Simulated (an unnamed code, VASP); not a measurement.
NaH in VASP and in the unnamed code

POSCAR

```
NaH
1.0
    0.0000000000      2.3472737508      2.3472737508
    2.3472737508      0.0000000000      2.3472737508
    2.3472737508      2.3472737508      0.0000000000
Na H
1 1
Direct
    0.0000000000      0.0000000000      0.0000000000
    0.2500000000      0.2500000000      0.2500000000
```

The input INCAR.step1:

```
PREC     = Accurate       # precision mode
ENCUT    = 600            # plane-wave cutoff, eV
ISMEAR   = -1             # smearing method
SIGMA    = 0.1            # smearing width, eV
LREAL    = F              # projectors in reciprocal space
LASPH    = T              # aspherical terms in the spheres
NELM     = 80             # most SCF steps
GGA      = PE             # functional
ALGO     = Normal         # electronic algorithm
EDIFF    = 1E-4           # SCF threshold, eV
LWAVE    = T              # write WAVECAR
LCHARG   = F              # write CHGCAR
```

Contents of INCAR.step2:

```
PREC     = Accurate       # precision mode
ENCUT    = 600            # plane-wave cutoff, eV
EDIFF    = 1E-6           # SCF threshold, eV
ISMEAR   = -1             # smearing method
SIGMA    = 0.1            # smearing width, eV
LREAL    = F              # projectors in reciprocal space
LASPH    = T              # aspherical terms in the spheres
NELM     = 80             # most SCF steps
ALGO     = Normal         # electronic algorithm
ISIF     = 3              # what is computed and relaxed
LWAVE    = F              # write WAVECAR
LCHARG   = F              # write CHGCAR
METAGGA  = R2SCAN         # meta-GGA
LMIXTAU  = T            
IBRION   = 2              # ionic algorithm
NSW      = 60             # ionic steps
EDIFFG   = -0.005         # ionic threshold
ISTART   = 1
```

KPOINTS

```
regular mesh
0
Gamma
  16 16 16
```

Input for the unnamed code:

```yaml
crystal:
  lattice:
    - [0.0, 2.3472737508, 2.3472737508]
    - [2.3472737508, 0.0, 2.3472737508]
    - [2.3472737508, 2.3472737508, 0.0]
  atoms:
    - { symbol: Na, position: [0.0, 0.0, 0.0] }
    - { symbol: H, position: [0.25, 0.25, 0.25] }
kpoints:
  mp_grid: { grid: [16, 16, 16] }
scf:
  occupations: { method: fermi_dirac, width: 0.1 }
hamiltonian:
  xc: r2scan
  pseudopotentials: { kind: paw }
output:
  forces: true
  stress: true
relax:
  f_tol: 0.005
  max_steps: 40
  cell: {}
```

Alike in both runs: task relaxation of cell and atoms; functional r2SCAN; k mesh 16 × 16 × 16; occupations fermi-dirac, width 0.1 eV; no spin polarisation.

```csv
,VASP,unnamed code
version,VASP 6.6.1,unnamed code
potentials or method,"VASP PAW PBE potentials, release 64 (Na_pv, H)","PAW with the unnamed code's default frozen-core files, scalar-relativistic"
plane-wave cutoff (eV),600,500
valence electrons in the cell,8,10
```

|  | VASP | unnamed code | unnamed code less VASP |
| --- | --- | --- | --- |
| relaxed volume (Å³/atom) | 17.35 | 17.51 | +0.152 |
| relaxed length of the cell vector where the two differ most in proportion (Å) | 3.661 | 3.672 | +0.0106 |

VASP's potentials were made for PBE, not for r2SCAN. VASP's potentials hold 8 valence electrons a cell and the unnamed code's 10, so a difference there can come from the potentials and not from the codes.

Noted on VASP's run: the volume moved by over 15 %.

How long it took:

- unnamed code: 55 s of wall time on 1 thread of an Intel Xeon Platinum 8259CL (Skylake/Cascade Lake), started by `dft run input.yaml --threads 1 --pin off --max-ram 2048MiB --backend cpu --events-out ev --progress --plain --runs-dir out`.

Each run was timed once on a shared host, so it is rough. The unnamed code's time covers its whole relaxation, of 8 steps. The unnamed code was a development build.
